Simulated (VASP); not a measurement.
# SiC in VASP: single point with PBE+D4

Aim: the single point of SiC with PBE+D4.

Program: VASP 6.6.1. These are calculated values, not measurements. Logs are shortened: lines on timing, memory, paths and dates and some standing lists are left out, and cuts for length are marked.

## 1. The cell of the first run

The cell holds a slab with vacuum, 2 atoms: a = 3.161 Å, b = 3.161 Å, c = 18.200 Å, α = 90.00°, β = 90.00°, γ = 120.00°.

## 2. Single point, PBE+D4

Contents of INCAR:

```
ALGO = Normal
DIPOL = 0.5 0.5 0.398
EDIFF = 1E-6
ENCUT = 520
GGA = PE
GGA_COMPAT = False
IDIPOL = 3
ISIF = 2
ISMEAR = 0
IVDW = 13
LASPH = True
LCHARG = False
LDIPOL = True
LREAL = False
LWAVE = False
NBANDS = 11
NELM = 120
NELMDL = -8
PREC = Accurate
SIGMA = 0.04
```

Contents of KPOINTS:

```
k-points
0
Gamma
  12 12 1
```

Contents of POSCAR:

```
SiC
1.0
    3.1606253733      0.0000000000      0.0000000000
   -1.5803126867      2.7371818651      0.0000000000
    0.0000000000      0.0000000000     18.2000000000
Si C
1 1
Direct
    0.3333333333      0.6666666667      0.3978250084
    0.6666666667      0.3333333333      0.3974727860
```

Potentials or basis: VASP PAW PBE potentials, release 64 (Si, C).

Run with:

```bash
cat potpaw_PBE.64/Si/POTCAR potpaw_PBE.64/C/POTCAR > POTCAR
mpirun -np 1 vasp_std > vasp.out
```

OUTCAR:

```text
EDIFF = 1E-6
   ENCUT = 520
   GGA = PE
   ISIF = 2
   ISMEAR = 0
   IVDW = 13
   LASPH = True
   LREAL = False
   NELM = 120
   NELMDL = -8
   PREC = Accurate

 ion  position               nearest neighbor table
   1  0.333  0.667  0.398-   2 1.82   2 1.82   2 1.82
   2  0.667  0.333  0.397-   1 1.82   1 1.82   1 1.82

  LATTYP: Found a hexagonal cell.
 ALAT       =     3.1606253733
 C/A-ratio  =     5.7583540757

  Lattice vectors:

 A1 = (   3.1606253733,   0.0000000000,   0.0000000000)
 A2 = (  -1.5803126867,   2.7371818651,   0.0000000000)
 A3 = (   0.0000000000,   0.0000000000,  18.2000000000)

Analysis of symmetry for initial positions (statically):
=====================================================================
 Subroutine PRICEL returns:
 Original cell was already a primitive cell.

 Routine SETGRP: Setting up the symmetry group for a
 hexagonal supercell.

 Subroutine GETGRP returns: Found  6 space group operations
 (whereof  6 operations were pure point group operations)
 out of a pool of 24 trial point group operations.

The static configuration has the point symmetry C_3v.

Analysis of symmetry for dynamics (positions and initial velocities):
=====================================================================
 Subroutine PRICEL returns:
 Original cell was already a primitive cell.

 Routine SETGRP: Setting up the symmetry group for a
 hexagonal supercell.

 Subroutine GETGRP returns: Found  6 space group operations
 (whereof  6 operations were pure point group operations)
 out of a pool of 24 trial point group operations.

The dynamic configuration has the point symmetry C_3v.

 Subroutine INISYM returns: Found  6 space group operations
 (whereof  6 operations are pure point group operations),
 and found     1 'primitive' translations

----------------------------------------------------------------------------------------

                                     Primitive cell

  volume of cell :     157.4520

  direct lattice vectors                    reciprocal lattice vectors
     3.160625373  0.000000000  0.000000000     0.316393081  0.182669631  0.000000000
    -1.580312687  2.737181865  0.000000000     0.000000000  0.365339261  0.000000000
     0.000000000  0.000000000 18.200000000     0.000000000  0.000000000  0.054945055

  length of vectors
     3.160625373  3.160625373 18.200000000     0.365339261  0.365339261  0.054945055

  position of ions in fractional coordinates (direct lattice)
     0.333333333  0.666666667  0.397825008
     0.666666667  0.333333333  0.397472786

  ion indices of the primitive-cell ions
   primitive index   ion index
                 1           1
                 2           2

----------------------------------------------------------------------------------------

 KPOINTS: k-points

Automatic generation of k-mesh.
 Grid dimensions read from file:
 generate k-points for:   12   12    1

 Generating k-lattice:

  Cartesian coordinates                     Fractional coordinates (reciprocal lattice)
     0.026366090  0.015222469  0.000000000     0.083333333  0.000000000  0.000000000
     0.000000000  0.030444938  0.000000000     0.000000000  0.083333333  0.000000000
     0.000000000  0.000000000  0.054945055     0.000000000  0.000000000  1.000000000

  Length of vectors
     0.030444938  0.030444938  0.054945055

  Shift w.r.t. Gamma in fractional coordinates (k-lattice)
     0.000000000  0.000000000  0.000000000

 Subroutine IBZKPT returns following result:
 ===========================================

 Found     19 irreducible k-points:

 Following reciprocal coordinates:
            Coordinates               Weight
  0.000000  0.000000  0.000000      1.000000
  0.083333  0.000000  0.000000      6.000000
  0.166667  0.000000  0.000000      6.000000
  0.250000  0.000000  0.000000      6.000000
  0.333333  0.000000  0.000000      6.000000
  0.416667  0.000000  0.000000      6.000000
[... 11 lines left out ...]
  0.333333  0.250000  0.000000     12.000000
  0.333333  0.333333  0.000000      2.000000
   k-points           NKPTS =     19   k-points in BZ     NKDIM =     19   number of bands    NBANDS=     11
   number of dos      NEDOS =    301   number of ions     NIONS =      2
   total plane-waves  NPLWV =  80640
   dimension x,y,z NGX =    24 NGY =   24 NGZ =  140
   dimension x,y,z NGXF=    48 NGYF=   48 NGZF=  280
   ions per type =               1   1
   NGX,Y,Z   is equivalent  to a cutoff of  12.62, 12.62, 12.79 a.u.
   NGXF,Y,Z  is equivalent  to a cutoff of  25.25, 25.25, 25.58 a.u.
 SYSTEM =  unknown system
   PREC   = accura    normal or accurate (medium, high low for compatibility)
   ISTART =      0    job   : 0-new  1-cont  2-samecut
   ICHARG =      2    charge: 1-file 2-atom 10-const
   ISPIN  =      1    spin polarized calculation?
   LNONCOLLINEAR =      F non collinear calculations
   LSORBIT =      F    spin-orbit coupling
   LASPH  =      T    aspherical Exc in radial PAW
   ENCUT  =  520.0 eV  38.22 Ry    6.18 a.u.   5.88  5.88 33.84*2*pi/ulx,y,z
   NELM   =    120;   NELMIN=  2; NELMDL= -8     # of ELM steps
   EDIFF  = 0.1E-05   stopping-criterion for ELM
   LREAL  =      F    real-space projection
   EDIFFG = 0.1E-04   stopping-criterion for IOM
   NSW    =      0    number of steps for IOM
   IBRION =     -1    ionic relax: 0-MD 1-quasi-New 2-CG
   NFREE  =      0    steps in history (QN), initial steepest desc. (CG)
   ISIF   =      2    stress and relaxation
   ISYM   =      2    0-nonsym 1-usesym 2-fastsym
   POTIM  = 0.5000    time-step for ionic-motion
   TEBEG  =    0.0;   TEEND  =   0.0 temperature during run
   PSTRESS=    0.0 pullay stress
   NELECT =       8.0000    total number of electrons
   NUPDOWN=      -1.0000    fix difference up-down
   EMIN   =  10.00;   EMAX   =-10.00  energy-range for DOS
   EFERMI =   0.00;   METHOD = LEGACY
   ISMEAR =     0;   SIGMA  =   0.04  broadening in eV -4-tet -1-fermi 0-gaus
   EFERMI_NEDOS =   21; number of points for ismear=-14 and -15
   IALGO  =     38    algorithm
   IMIX   =      4    mixing-type and parameters
     AMIX     =   0.40;   BMIX     =  1.00
     AMIX_MAG =   1.60;   BMIX_MAG =  1.00
  volume/ion in A,a.u.               =      78.73       531.27
  Fermi-wavevector in a.u.,A,eV,Ry     =   0.606348  1.145832  5.002294  0.367658
  Thomas-Fermi vector in A             =   1.660409
   LORBIT       =      0    0 simple, 1 ext, 2 COOP (PROOUT), +10 PAW based schemes
   GGA     = PE    functional components
   LHFCALC =     F    Hartree Fock is set to
   AEXX    =    0.0000 exact exchange contribution
   IVDW    =    13    specifies the selected vdW correction
   LEPSILON=     F    determine dielectric tensor
   LRPA    =     F    only Hartree local field effects (RPA)
 non-spin polarized calculation
 Gauss-broadening in eV      SIGMA  =   0.04
  energy-cutoff  :      520.00
  volume of cell :      157.45
 maximum number of plane-waves:      4261
 NGX is ok and might be reduce to    24
   NGX = 11   NGY = 11   NGZ = 67

 number of electron       8.0000001 magnetization

 dipolmoment           0.000000      0.000000     -0.001431 electrons x Angstroem

 Free energy of the ion-electron system (eV)
  ---------------------------------------------------
  ext. energy  EPLUGINS =         0.00000000
  ---------------------------------------------------
  free energy    TOTEN  =       -14.00447805 eV

  energy without entropy =      -14.00447805  energy(sigma->0) =      -14.00447805

 E-fermi :  -3.0689     XC(G=0):  -2.3692

 val. band max:       -3.2848066740   @ k =   0.3333   0.3333   0.0000
 cond. band min:      -0.9292978303   @ k =   0.3333   0.3333   0.0000
 fundamental gap:      2.3555088437
 Fermi energy:        -3.0688852104

 k-point     1 :       0.0000    0.0000    0.0000
  band No.  band energies     occupation
      1     -16.7297      2.00000
      2      -6.8820      2.00000
      3      -4.7022      2.00000
      4      -4.7022      2.00000
      5      -0.3514      0.00000
      6       1.4768      0.00000
      7       1.7473      0.00000
      8       2.4623      0.00000
      9       3.1054      0.00000
     10       3.7776      0.00000
     11       3.7776      0.00000

 k-point     2 :       0.0833    0.0000    0.0000
  band No.  band energies     occupation
      1     -16.6208      2.00000
      2      -6.7678      2.00000
      3      -5.2106      2.00000
      4      -4.8337      2.00000
      5      -0.1408      0.00000
      6       1.5974      0.00000
      7       1.9037      0.00000
      8       2.6271      0.00000
      9       3.2007      0.00000
     10       3.5606      0.00000
     11       4.1250      0.00000

 k-point     3 :       0.1667    0.0000    0.0000
  band No.  band energies     occupation
      1     -16.2979      2.00000
      2      -6.4292      2.00000
      3      -6.4047      2.00000
      4      -5.1591      2.00000
      5       0.2979      0.00000
      6       1.9213      0.00000
      7       2.2143      0.00000
      8       2.6723      0.00000
      9       3.3390      0.00000
     10       3.6653      0.00000
     11       4.4782      0.00000

 k-point     4 :       0.2500    0.0000    0.0000
  band No.  band energies     occupation
      1     -15.7751      2.00000
      2      -7.8458      2.00000
      3      -5.8795      2.00000
      4      -5.5437      2.00000
      5       0.6380      0.00000
      6       1.9719      0.00000
      7       2.1692      0.00000
      8       3.1666      0.00000
      9       3.1899      0.00000
     10       4.4003      0.00000
     11       4.6663      0.00000

 k-point     5 :       0.3333    0.0000    0.0000
  band No.  band energies     occupation
      1     -15.0885      2.00000
      2      -9.2813      2.00000
      3      -5.8789      2.00000
      4      -5.1576      2.00000
      5       0.5312      0.00000
      6       0.8971      0.00000
      7       2.6807      0.00000
      8       3.8459      0.00000
      9       4.1341      0.00000
     10       5.3440      0.00000
     11       5.4755      0.00000
[... 141 lines left out ...]
 k-point    16 :       0.4167    0.1667    0.0000
  band No.  band energies     occupation
      1     -13.7250      2.00000
      2     -10.8386      2.00000
      3      -7.5229      2.00000
      4      -3.7014      2.00000
      5      -0.8182      0.00000
      6       1.9366      0.00000
      7       4.7061      0.00000
      8       4.7352      0.00000
      9       6.1176      0.00000
     10       6.9206      0.00000
     11       7.1719      0.00000

 k-point    17 :       0.2500    0.2500    0.0000
  band No.  band energies     occupation
      1     -14.1439      2.00000
      2      -9.9955      2.00000
      3      -7.8696      2.00000
      4      -4.1463      2.00000
      5      -0.0937      0.00000
      6       2.7048      0.00000
      7       3.9908      0.00000
      8       4.3644      0.00000
      9       5.4257      0.00000
     10       5.6147      0.00000
     11       6.0076      0.00000

 k-point    18 :       0.3333    0.2500    0.0000
  band No.  band energies     occupation
      1     -13.5999      2.00000
      2     -10.5492      2.00000
      3      -8.3500      2.00000
      4      -3.5444      2.00000
      5      -0.7439      0.00000
      6       3.0900      0.00000
      7       3.9264      0.00000
      8       4.7893      0.00000
      9       6.5010      0.00000
     10       6.8016      0.00000
     11       7.1845      0.00000

 k-point    19 :       0.3333    0.3333    0.0000
  band No.  band energies     occupation
      1     -13.3837      2.00000
      2     -10.5749      2.00000
      3      -8.7791      2.00000
      4      -3.2848      2.00000
      5      -0.9293      0.00000
      6       3.5543      0.00000
      7       3.5753      0.00000
      8       5.2219      0.00000
      9       6.9819      0.00000
     10       7.9046      0.00000
     11       8.0377      0.00000

------------------------ aborting loop because EDIFF is reached ----------------------------------------

 vacuum level on the upper side and lower side of the slab       (xc-potential included)        -0.198        -0.171

  DFT-D4 for vdW energy calculation

  Edisp (eV):   -0.33606

  FORCE on cell =-STRESS in cart. coord.  units (eV):
  Direction    XX          YY          ZZ          XY          YZ          ZX
  --------------------------------------------------------------------------------------
  -------------------------------------------------------------------------------------
  Total      -2.23791    -2.23791    -0.00652     0.00000    -0.00000     0.00000
  in kB     -22.77222   -22.77222    -0.06637     0.00000    -0.00000     0.00000
  external pressure =      -15.20 kB  Pullay stress =        0.00 kB

 VOLUME and BASIS-vectors are now :
 -----------------------------------------------------------------------------
  energy-cutoff  :      520.00
  volume of cell :      157.45
      direct lattice vectors                 reciprocal lattice vectors
     3.160625373  0.000000000  0.000000000     0.316393081  0.182669631  0.000000000
    -1.580312687  2.737181865  0.000000000     0.000000000  0.365339261  0.000000000
     0.000000000  0.000000000 18.200000000     0.000000000  0.000000000  0.054945055

 POSITION                                       TOTAL-FORCE (eV/Angst)
 -----------------------------------------------------------------------------------
     -0.00000      1.82479      7.24042         0.000000     -0.000000     -0.037595
      1.58031      0.91239      7.23400        -0.000000      0.000000      0.037595
 -----------------------------------------------------------------------------------
    total drift:                               -0.000000      0.000000      0.000015

  FREE ENERGIE OF THE ION-ELECTRON SYSTEM (eV)
  ---------------------------------------------------
  free  energy   TOTEN  =       -14.3405426336 eV

  energy  without entropy=      -14.3405426336  energy(sigma->0) =      -14.34054263

 vacuum level on the upper side and lower side of the slab         1.640         1.667
```

Wall time 81 s (1 thread of AMD EPYC 7R43 (Zen 3), shared host); peak memory 0.23 GiB.

Results:

* Free energy: -14.3405 eV
* Largest force: 0.038 eV/Å
* Band gap on the k mesh: 2.36 eV
* Dispersion energy per atom: -0.168 eV

Forces in eV/Å, atoms in the order of the input:
```
Si   0.000  0.000 -0.038
C    0.000  0.000  0.038
```

Levels at points of the mesh, in eV from the valence-band top:
| k point | band 1 | band 2 | band 3 | band 4 | band 5 | band 6 | band 7 | band 8 | band 9 |
| --- | --- | --- | --- | --- | --- | --- | --- | --- | --- |
| (0.00, 0.00, 0.00) | -13.44 | -3.60 | -1.42 | -1.42 | 2.93 | 4.76 | 5.03 | 5.75 | 6.39 |
| (0.50, 0.00, 0.00) | -10.66 | -7.78 | -2.89 | -0.68 | 2.41 | 3.49 | 7.80 | 8.95 | 9.21 |
